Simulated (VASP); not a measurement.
# SnS2 (P-3m1) in VASP: electric field gradients with PBE

Aim: the electric field gradients of SnS2 with PBE.

Program: VASP 6.6.1. These are calculated values, not measurements. Logs are shortened: lines on timing, memory, paths and dates and some standing lists are left out, and cuts for length are marked.

### 1 The cell of the first run

The structure is trigonal, space group P-3m1 (No. 164). Conventional cell: a = 3.639 Å, b = 3.639 Å, c = 5.868 Å, α = 90.00°, β = 90.00°, γ = 120.00°. Within 3.4 Å of Sn (site symmetry -3m) lie 6 S at 2.57 Å. S (site symmetry 3m) has 3 Sn at 2.57 Å within 3.4 Å.

### 2 Electric field gradients, PBE

Contents of INCAR:

```
  ALGO = Normal
  EDIFF = 1E-8
  ENCUT = 400
  GGA = PE
  GGA_COMPAT = F
  ISIF = 2
  ISMEAR = 0
  LASPH = T
  LCHARG = F
  LEFG = T
  LREAL = F
  LWAVE = F
  NBANDS = 64
  NELM = 120
  PREC = Accurate
  SIGMA = 0.01
```

Contents of KPOINTS:

```
k-points
0
Gamma
  5 5 5
```

Contents of POSCAR:

```
SnS2
1.0
   -5.4585000000      3.1514664444      5.8680000000
    5.4585000000     -3.1514664444      5.8680000000
    1.8195000000      3.1514664444     -5.8680000000
Sn S
4 8
Direct
    0.0000000000      0.0000000000      0.0000000000
    0.5000000000      0.5000000000      0.0000000000
    0.5000000000      0.0000000000      0.5000000000
    0.0000000000      0.5000000000      0.5000000000
    0.4601127092      0.2934460426      0.5000000000
    0.9601127092      0.7934460426      0.5000000000
    0.9601127092      0.2934460426      0.0000000000
    0.4601127092      0.7934460426      0.0000000000
    0.5398872908      0.7065539574      0.5000000000
    0.0398872908      0.2065539574      0.5000000000
    0.0398872908      0.7065539574      0.0000000000
    0.5398872908      0.2065539574      0.0000000000
```

Potentials or basis: VASP PAW PBE potentials, release 64 (Sn_d, S).

Run with:

```bash
$ cat potpaw_PBE.64/Sn_d/POTCAR potpaw_PBE.64/S/POTCAR > POTCAR
$ mpirun -np 1 vasp_std > vasp.out
```

OUTCAR:

```text
EDIFF = 1E-8
   ENCUT = 400
   GGA = PE
   ISIF = 2
   ISMEAR = 0
   LASPH = T
   LREAL = F
   NELM = 120
   PREC = Accurate

 ion  position               nearest neighbor table
   1  0.000  0.000  0.000-  10 2.57   6 2.57   5 2.57   9 2.57   7 2.57  11 2.57   4 3.64   4 3.64
                             2 3.64   3 3.64   3 3.64   2 3.64
   2  0.500  0.500  0.000-   9 2.57   5 2.57   6 2.57  10 2.57   8 2.57  12 2.57   3 3.64   3 3.64
                             4 3.64   1 3.64   4 3.64   1 3.64
   3  0.500  0.000  0.500-  12 2.57   8 2.57   7 2.57  11 2.57   9 2.57   5 2.57   2 3.64   2 3.64
                             4 3.64   1 3.64   1 3.64   4 3.64
   4  0.000  0.500  0.500-  11 2.57   7 2.57   8 2.57  12 2.57  10 2.57   6 2.57   1 3.64   1 3.64
                             2 3.64   3 3.64   2 3.64   3 3.64
   5  0.460  0.293  0.500-   2 2.57   1 2.57   3 2.57
   6  0.960  0.793  0.500-   1 2.57   2 2.57   4 2.57
   7  0.960  0.293  0.000-   4 2.57   3 2.57   1 2.57
   8  0.460  0.793  0.000-   3 2.57   4 2.57   2 2.57
   9  0.540  0.707  0.500-   2 2.57   1 2.57   3 2.57
  10  0.040  0.207  0.500-   1 2.57   2 2.57   4 2.57
  11  0.040  0.707  0.000-   4 2.57   3 2.57   1 2.57
  12  0.540  0.207  0.000-   3 2.57   4 2.57   2 2.57

  LATTYP: Found a face centered orthorhombic cell.
 ALAT       =     7.2780000000
 B/A-ratio  =     1.6125309151
 C/A-ratio  =     1.7320508076

  Lattice vectors:

 A1 = (  -5.4585000000,   3.1514664444,  -5.8680000000)
 A2 = (  -3.6390000000,   6.3029328888,   0.0000000000)
 A3 = (   1.8195000000,   3.1514664444,  -5.8680000000)

Analysis of symmetry for initial positions (statically):
=====================================================================
 Subroutine PRICEL returns following result:

  LATTYP: Found a hexagonal cell.
 ALAT       =     3.6390000000
 C/A-ratio  =     1.6125309151

  Lattice vectors:

 A1 = (   1.8195000000,   3.1514664444,   0.0000000000)
 A2 = (   1.8195000000,  -3.1514664444,   0.0000000000)
 A3 = (   0.0000000000,   0.0000000000,  -5.8680000000)

   4 primitive cells build up your supercell.

 Routine SETGRP: Setting up the symmetry group for a
 face centered orthorhombic supercell.

[... 1805 lines left out ...]

 VOLUME and BASIS-vectors are now :
 -----------------------------------------------------------------------------
  energy-cutoff  :      400.00
  volume of cell :      269.18
      direct lattice vectors                 reciprocal lattice vectors
    -5.458500000  3.151466444  5.868000000     0.000000000  0.158656298  0.085207907
     5.458500000 -3.151466444  5.868000000     0.137400385  0.079328149  0.085207907
     1.819500000  3.151466444 -5.868000000     0.137400385  0.237984447  0.000000000

 POSITION                                       TOTAL-FORCE (eV/Angst)
 -----------------------------------------------------------------------------------
      0.00000      0.00000      0.00000         0.000000      0.000000     -0.000000
      0.00000      0.00000      5.86800         0.000000      0.000000     -0.000000
     -1.81950      3.15147      0.00000         0.000000      0.000000     -0.000000
      3.63900      0.00000      0.00000         0.000000      0.000000     -0.000000
      0.00000      2.10098      1.48788         0.000056     -0.000032      0.000973
      0.00000      2.10098      7.35588         0.000056     -0.000032      0.000973
     -3.63900      2.10098      7.35588         0.000056     -0.000032      0.000973
      1.81950     -1.05049      7.35588         0.000056     -0.000032      0.000973
      1.81950      1.05049      4.38012        -0.000056      0.000032     -0.000973
      1.81950      1.05049     -1.48788        -0.000056      0.000032     -0.000973
      3.63900     -2.10098      4.38012        -0.000056      0.000032     -0.000973
     -1.81950      1.05049      4.38012        -0.000056      0.000032     -0.000973
 -----------------------------------------------------------------------------------
    total drift:                                0.000000      0.000000     -0.000000

  FREE ENERGIE OF THE ION-ELECTRON SYSTEM (eV)
  ---------------------------------------------------
  free  energy   TOTEN  =       -52.5775341598 eV

  energy  without entropy=      -52.5775341598  energy(sigma->0) =      -52.57753416

 Electric field gradients (V/A^2)
---------------------------------------------------------------------
 ion       V_xx      V_yy      V_zz      V_xy      V_xz      V_yz
---------------------------------------------------------------------
   1      -4.285    -4.286     8.572    -0.001    -0.000    -0.001
   2      -4.285    -4.286     8.572    -0.001    -0.000    -0.001
   3      -4.285    -4.286     8.572    -0.001    -0.000    -0.001
   4      -4.285    -4.286     8.572    -0.001    -0.000    -0.001
   5      18.620    18.619   -37.239     0.000     0.000    -0.001
   6      18.620    18.619   -37.239     0.000     0.000    -0.001
   7      18.620    18.619   -37.239     0.000     0.000    -0.001
   8      18.620    18.619   -37.239     0.000     0.000    -0.001
   9      18.620    18.619   -37.239     0.000     0.000    -0.001
  10      18.620    18.619   -37.239     0.000     0.000    -0.001
  11      18.620    18.619   -37.239     0.000     0.000    -0.001
  12      18.620    18.619   -37.239     0.000     0.000    -0.001
---------------------------------------------------------------------

 Electric field gradients after diagonalization (V/A^2)
 (convention: |V_zz| > |V_xx| > |V_yy|)
----------------------------------------------------------------------
 ion       V_xx      V_yy      V_zz     asymmetry (V_yy - V_xx)/ V_zz
----------------------------------------------------------------------
   1      -4.287    -4.285     8.572       0.000
   2      -4.287    -4.285     8.572       0.000
   3      -4.287    -4.285     8.572       0.000
   4      -4.287    -4.285     8.572       0.000
   5      18.620    18.619   -37.239       0.000
   6      18.620    18.619   -37.239       0.000
   7      18.620    18.619   -37.239       0.000
   8      18.620    18.619   -37.239       0.000
   9      18.620    18.619   -37.239       0.000
  10      18.620    18.619   -37.239       0.000
  11      18.620    18.619   -37.239       0.000
  12      18.620    18.619   -37.239       0.000
----------------------------------------------------------------------

           NMR quadrupolar parameters

 Cq : quadrupolar parameter    Cq=e*Q*V_zz/h
 eta: asymmetry parameters     (V_yy - V_xx)/ V_zz
 Q  : nuclear electric quadrupole moment in mb (millibarn)
----------------------------------------------------------------------
 ion       Cq(MHz)       eta       Q (mb)
----------------------------------------------------------------------
   1       0.021       0.000       1.000
   2       0.021       0.000       1.000
   3       0.021       0.000       1.000
   4       0.021       0.000       1.000
   5      -0.090       0.000       1.000
   6      -0.090       0.000       1.000
   7      -0.090       0.000       1.000
   8      -0.090       0.000       1.000
   9      -0.090       0.000       1.000
  10      -0.090       0.000       1.000
  11      -0.090       0.000       1.000
  12      -0.090       0.000       1.000
----------------------------------------------------------------------
```

OSZICAR:

```text
N       E                     dE             d eps       ncg     rms          rms(c)
DAV:   1     0.113110417241E+04    0.11311E+04   -0.39430E+04  5280   0.170E+03
DAV:   2     0.158361803618E+03   -0.97274E+03   -0.94061E+03  5184   0.525E+02
[... 10 lines left out ...]
DAV:  13    -0.525775339208E+02   -0.10200E-04   -0.22107E-05  5752   0.223E-02    0.615E-03
DAV:  14    -0.525775341502E+02   -0.22938E-06   -0.19552E-06  6664   0.570E-03    0.542E-03
DAV:  15    -0.525775343315E+02   -0.18136E-06   -0.62061E-07  5984   0.307E-03    0.373E-03
DAV:  16    -0.525775342298E+02    0.10175E-06   -0.16782E-07  5176   0.161E-03    0.115E-03
DAV:  17    -0.525775341904E+02    0.39354E-07   -0.12581E-08  3744   0.553E-04    0.337E-04
DAV:  18    -0.525775341547E+02    0.35736E-07   -0.32687E-09  3432   0.337E-04    0.156E-04
DAV:  19    -0.525775341598E+02   -0.51004E-08   -0.64161E-10  3432   0.209E-04
   1 F= -.52577534E+02 E0= -.52577534E+02  d E =-.818792E-14
```

stdout:

```text
POSCAR found type information on POSCAR SnS
 POSCAR found :  2 types and      12 ions
 scaLAPACK will be used
 LDA part: xc-table for (Slater+PW92), standard interpolation
 POSCAR, INCAR and KPOINTS ok, starting setup
 FFT: planning ... GRIDC
 FFT: planning ... GRID_SOFT
 FFT: planning ... GRID
 WAVECAR not read
 entering main loop
ion   1
     0.0000571     0.0000253    -0.0000012     0.1669486     0.0000021    -0.0000146
     0.0000787     0.0000253    -0.0000012     0.1669485     0.0000021    -0.0000146
     0.0001083     0.0000253    -0.0000012     0.1669485     0.0000021    -0.0000146
     0.0001492     0.0000253    -0.0000012     0.1669485     0.0000021    -0.0000146

     0.0000571     0.0003301     0.0002288    -7.0286409    -0.0003963    -0.0001906
     0.0000787     0.0003301     0.0002288    -7.0275081    -0.0003963    -0.0001906
     0.0001083     0.0003301     0.0002287    -7.0256940    -0.0003962    -0.0001907
     0.0001492     0.0003302     0.0002287    -7.0228002    -0.0003961    -0.0001907
[... 106 lines left out ...]
     0.0000369     0.0005403     0.0004897    30.3031594    -0.0008481    -0.0003120
     0.0000508     0.0005403     0.0004897    30.3031071    -0.0008481    -0.0003120
     0.0000700     0.0005403     0.0004897    30.3030202    -0.0008481    -0.0003120
     0.0000964     0.0005403     0.0004896    30.3028768    -0.0008481    -0.0003120

ion  12
     0.0000369     0.0000436     0.0000407     2.0561577    -0.000
```

Run time: 16 min. Hardware: 1 thread of AMD EPYC 7R43 (Zen 3), shared host; peak memory 0.54 GiB.

What came out:

```yaml
Free_energy: -52.5775 eV
Pressure: 3.2 GPa
Band_gap_on_the_k_mesh: 1.39 eV
Largest_electric_field_gradient_by_atom: Sn +8.6; S -37.2 V/Å²
```

Stress tensor (GPa, compression positive):
```
3.59 0.00 0.00
0.00 3.59 0.00
0.00 0.00 2.43
```

Electric field gradients, principal values (V/Å²):
```tsv
atom	least	middle	greatest (by size)
1 Sn	-4.285	-4.287	8.572
2 Sn	-4.285	-4.287	8.572
3 Sn	-4.285	-4.287	8.572
4 Sn	-4.285	-4.287	8.572
5 S	18.619	18.620	-37.239
6 S	18.619	18.620	-37.239
7 S	18.619	18.620	-37.239
8 S	18.619	18.620	-37.239
9 S	18.619	18.620	-37.239
10 S	18.619	18.620	-37.239
11 S	18.619	18.620	-37.239
12 S	18.619	18.620	-37.239
```

Caveat: the cell stands under pressure; without QUAD_EFG the Cq values of the log hold for a quadrupole moment of 1 mb, not for the nuclei; spin-orbit coupling is left out, which moves the levels of the heavy elements; an odd mesh through Γ misses points on the zone boundary, where band edges can lie.
